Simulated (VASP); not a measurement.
A run of VASP 6.6.1:

The input INCAR:

```
ALGO     = Normal         # electronic algorithm
DIPOL    = 0.5 0.5 0.286
EDIFF    = 1E-6           # SCF threshold, eV
ENCUT    = 400            # plane-wave cutoff, eV
GGA      = CA             # functional
GGA_COMPAT= False        
IDIPOL   = 3            
ISIF     = 2              # what is computed and relaxed
ISMEAR   = 0              # smearing method
LASPH    = True           # aspherical terms in the spheres
LCHARG   = False          # write CHGCAR
LDIPOL   = True         
LREAL    = False          # projectors in reciprocal space
LWAVE    = False          # write WAVECAR
NBANDS   = 19             # bands
NELM     = 120            # most SCF steps
NELMDL   = -8           
PREC     = Accurate       # precision mode
SIGMA    = 0.08           # smearing width, eV
```

File KPOINTS:

```
k-points
0
Gamma
  12 12 1
```

File POSCAR:

```
TiS2
1.0
    3.3190778362      0.0000000000      0.0000000000
   -1.6595389181      2.8744057233      0.0000000000
    0.0000000000      0.0000000000     29.5200000028
S Ti
2 1
Direct
    0.3333333333      0.6666666667      0.2376030857
    0.6666666667      0.3333333333      0.3335351256
    0.0000000000      0.0000000000      0.2855691057
```

Potentials or basis: VASP PAW LDA potentials, release 64 (S, Ti_sv).

Command:

```console
$ cat potpaw_LDA.64/S/POTCAR potpaw_LDA.64/Ti_sv/POTCAR > POTCAR
$ mpirun -np 1 vasp_std > vasp.out
```

Hardware: 1 thread of Intel(R) Xeon(R) Platinum 8259CL CPU @ 2.50GHz (Skylake/Cascade Lake), on a shared host.

Question: Estimate the wall time of this run.

Answer: Run time: 110 s on 1 thread of Intel(R) Xeon(R) Platinum 8259CL CPU @ 2.50GHz (Skylake/Cascade Lake), on a shared host, peak memory 0.29 GiB. Counts: scf iterations 28, k points 19.
